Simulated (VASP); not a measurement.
Input of a VASP 6.6.1 run:

INCAR

```
  PREC = Accurate
  ENCUT = 500
  EDIFF = 1E-6
  ISMEAR = 0
  SIGMA = 0.01
  LREAL = F
  LASPH = T
  NELM = 120
  ALGO = Normal
  ISIF = 2
  LWAVE = F
  LCHARG = F
  GGA = PE
  NBANDS = 15
  GGA_COMPAT = F
```

Contents of KPOINTS:

```
regular mesh
0
Gamma
  4 4 4
```

POSCAR

```
SrTe
1.0
    0.0000000000      3.7248318017      3.7248318017
    3.6130868476      0.0000000000      3.7248318017
    3.6130868476      3.7248318017      0.0000000000
Sr Te
1 1
Direct
    0.0000000000      0.0000000000      0.0000000000
    0.2500000000      0.2500000000      0.2500000000
```

Potentials or basis: VASP PAW PBE potentials, release 64 (Sr_sv, Te).

Launch:

```console
$ cat potpaw_PBE.64/Sr_sv/POTCAR potpaw_PBE.64/Te/POTCAR > POTCAR
$ mpirun -np 1 vasp_std > vasp.out
```

Question: Estimate the pressure.

Answer: 0.9 GPa.

Question: Estimate the band gap on the k mesh.

Answer: 2.80 eV (least direct gap 2.98 eV).

Caveat: the cell differs from its parent crystal (uniaxial x strain -3.0%); spin-orbit coupling is left out, which moves the levels of the heavy elements. A k mesh can miss the band edges.

Time and hardware: the PBE single point behind this (2 atoms in its input) took 29 s of wall time on one MPI rank of Intel Xeon Platinum 8559C (Emerald Rapids). The host was shared, so the time is rough.
